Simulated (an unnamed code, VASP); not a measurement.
## Lu: VASP beside the unnamed code

```
Lu
1.0
     3.67915    0.00000    0.00000
    -1.83958    3.18624    0.00000
     0.00000    0.00000    5.76619
Lu
2
Direct
  0.33333 0.66667 0.25000
  0.66667 0.33333 0.75000
```

Alike in both runs: task single point; functional revPBE; k mesh 17 × 17 × 10; occupations fermi-dirac, width 0.1 eV; no spin polarisation.

|  | VASP | unnamed code |
| --- | --- | --- |
| version | VASP 6.6.1 | unnamed code |
| potentials or method | VASP PAW PBE potentials, release 64 (Lu) | plane waves (420 eV) with PAW, scalar-relativistic |
| plane-wave cutoff (eV) | 520 | 420 |
| valence electrons in the cell | 50 | 50 |

```tsv
	VASP	unnamed code	unnamed code less VASP
pressure (GPa)	-4.0	-4.0	-0.01
traceless stress, the component that is largest in VASP (GPa)	0.19	0.19	-0.001
```

VASP's potentials were made for PBE, not for revPBE. The functional is the same, so the differences come from potentials, cutoffs and numerics.

Neither program's run includes spin-orbit coupling.
